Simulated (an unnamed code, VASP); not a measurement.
**Two plane-wave programs on KBr**

File POSCAR:

```
KBr
1.0
    0.1350988555      3.7393049135      3.7393049135
    3.7393049135      0.1350988555      3.7393049135
    3.7393049135      3.7393049135      0.1350988555
K Br
1 1
Direct
    0.0040248124      0.0040248124      0.0040248124
    0.2459751876      0.2459751876      0.2459751876
```

File INCAR.step1:

```
SYSTEM = KBr
  PREC = Accurate
  ENCUT = 520
  ISMEAR = 0
  SIGMA = 0.01
  LREAL = .False.
  LASPH = .True.
  NELM = 100
  NBANDS = 15
  GGA = PE
  ALGO = Normal
  EDIFF = 1E-4
  LWAVE = .True.
  LCHARG = .False.
```

File INCAR.step2:

```
SYSTEM = KBr
  PREC = Accurate
  ENCUT = 520
  EDIFF = 1E-6
  ISMEAR = 0
  SIGMA = 0.01
  LREAL = .False.
  LASPH = .True.
  NELM = 100
  ALGO = Normal
  ISIF = 2
  LWAVE = .False.
  LCHARG = .False.
  METAGGA = R2SCAN
  LMIXTAU = .True.
  NBANDS = 15
  ISTART = 1
```

Contents of KPOINTS:

```
regular mesh
0
Gamma
  6 6 6
  0 0 0
```

Input for the unnamed code:

```yaml
crystal:
  lattice:
    - [0.1350988555, 3.7393049135, 3.7393049135]
    - [3.7393049135, 0.1350988555, 3.7393049135]
    - [3.7393049135, 3.7393049135, 0.1350988555]
  atoms:
    - { symbol: K, position: [0.0040248124, 0.0040248124, 0.0040248124] }
    - { symbol: Br, position: [0.2459751876, 0.2459751876, 0.2459751876] }
kpoints:
  mp_grid: { grid: [6, 6, 6] }
  band_path:
    path:
      - [0.0, 0.0, 0.0]
      - [-0.5, -0.5, 0.0]
      - [-0.375, -0.375, 0.25]
      - [-0.375, 0.0, 0.375]
      - [0.0, 0.0, 0.5]
      - [-0.5, -0.25, 0.25]
      - [0.5, 0.5, 0.5]
    npoints: 1
hamiltonian:
  xc: r2scan
scf:
  occupations: { method: fixed }
  n_extra_bands: 4
output:
  forces: true
  stress: true
  eigenvalues: true
```

Change from the starting cell: epitaxial_111 strain -2.3%.

Alike in both runs: task single point; functional r2SCAN; k mesh 6 × 6 × 6; no spin polarisation.

|  | VASP | unnamed code |
| --- | --- | --- |
| version | VASP 6.6.1 | unnamed code |
| potentials or method | VASP PAW PBE potentials, release 64 (K_sv, Br) | plane waves, PAW |
| plane-wave cutoff (eV) | 520 | 500 |
| occupations | gaussian, width 0.01 eV | fixed |
| valence electrons in the cell | 16 | 16 |

```csv
,VASP,unnamed code,unnamed code less VASP
gap on the k mesh at the Fermi level (eV),4.81,4.81,0.000
pressure (GPa),0.1,0.1,0.00
"traceless stress, the component that is largest in VASP (GPa)",-0.08,-0.08,0.000
```

VASP's potentials were made for PBE, not for r2SCAN.

Time and hardware:

|  | unnamed code | VASP |
| --- | --- | --- |
| wall time | 2.4 s | not given |
| run on | 4 threads | 1 core |
| processor | not recorded | virtual AMD Turin |
| launch command | `dft run input.yaml --threads 4 --pin off --max-ram 3686MiB --backend cpu --events-out ev --progress --plain --runs-dir out` | `mpirun -np 1 vasp_std > vasp.out` |

Each run was timed once on a host shared with other jobs, which can slow it. A run may also have computed things that aren't shown. The unnamed code was a development build.
